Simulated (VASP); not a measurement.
A run of VASP 6.6.1 is set up as follows.

INCAR

```
PREC = Accurate
ENCUT = 520
EDIFF = 1E-6
ISMEAR = 0
SIGMA = 0.05
LREAL = False
LASPH = True
NELM = 100
ALGO = Normal
ISIF = 2
LWAVE = False
LCHARG = False
GGA = PS
IVDW = 12
NBANDS = 19
```

KPOINTS

```
regular mesh
0
Gamma
  9 9 9
```

File POSCAR:

```
NaHF2
1.0
    1.7538500000      1.0125857696      3.9112000000
   -1.7538500000      1.0125857696      3.9112000000
    0.0000000000     -2.0251715392      3.9112000000
Na H F
1 1 2
Direct
    0.0000000000      0.0000000000      0.0000000000
    0.5000000000      0.5000000000      0.5000000000
    0.4168825606      0.4168825606      0.4168825606
    0.5831174394      0.5831174394      0.5831174394
```

Potentials or basis: VASP PAW PBE potentials, release 64 (Na_pv, H, F).

Launch:

```sh
$ cat potpaw_PBE.64/Na_pv/POTCAR potpaw_PBE.64/H/POTCAR potpaw_PBE.64/F/POTCAR > POTCAR
$ mpirun -np 1 vasp_std > vasp.out
```

(1) What does it give for the dispersion energy per atom?

(2) What does it give for the band gap on the k mesh?

(3) What does it give for the largest force?

Answers

(1) -0.080 eV.

(2) 6.68 eV.

(3) 8.109 eV/Å.

Caveat: the PAW data sets were made with another functional, which shifts forces and pressure a little.

Cost: the PBEsol+D3(BJ) single point behind this (4 atoms in its input) took 66 s of wall time on one MPI rank of Intel Xeon Platinum 8259CL (Skylake/Cascade Lake). The host was shared with other jobs.
